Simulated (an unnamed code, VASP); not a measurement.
# CsH: VASP beside the unnamed code

```xyz
2
Lattice="0.0000 3.4253 3.4253 3.4253 0.0000 3.4253 3.4253 3.4253 0.0000" Properties=species:S:1:pos:R:3 pbc="T T T"
Cs    0.0000    0.0000    0.0000
H     1.7126    1.7126    1.7126
```

Change from the starting cell: hydrostatic strain -2.0%.

Alike in both runs: task single point; functional r2SCAN; k mesh 6 × 6 × 6; no spin polarisation.

|  | VASP | unnamed code |
| --- | --- | --- |
| version | VASP 6.6.1 | unnamed code |
| potentials or method | VASP PAW PBE potentials, release 64 (Cs_sv, H) | plane waves, PAW |
| plane-wave cutoff (eV) | 520 | 500 |
| occupations | gaussian, width 0.01 eV | fixed |
| valence electrons in the cell | 10 | 10 |

```tsv
	VASP	unnamed code	unnamed code less VASP
gap on the k mesh at the Fermi level (eV)	3.10	3.10	+0.004
pressure (GPa)	0.5	0.5	0.00
```

VASP's potentials were made for PBE, not for r2SCAN.

Spin-orbit coupling is off throughout.

Cost of the runs:

- unnamed code: 2.3 s of wall time on 2 threads of an Intel Xeon Platinum 8375C (Ice Lake), started by `dft run input.yaml --threads 2 --pin off --max-ram 2211MiB --backend cpu --events-out ev --progress --plain --runs-dir out`.

Each time is that of a single run on a shared host, so it is rough. A run may also have computed things that aren't shown. The unnamed code was a development build.
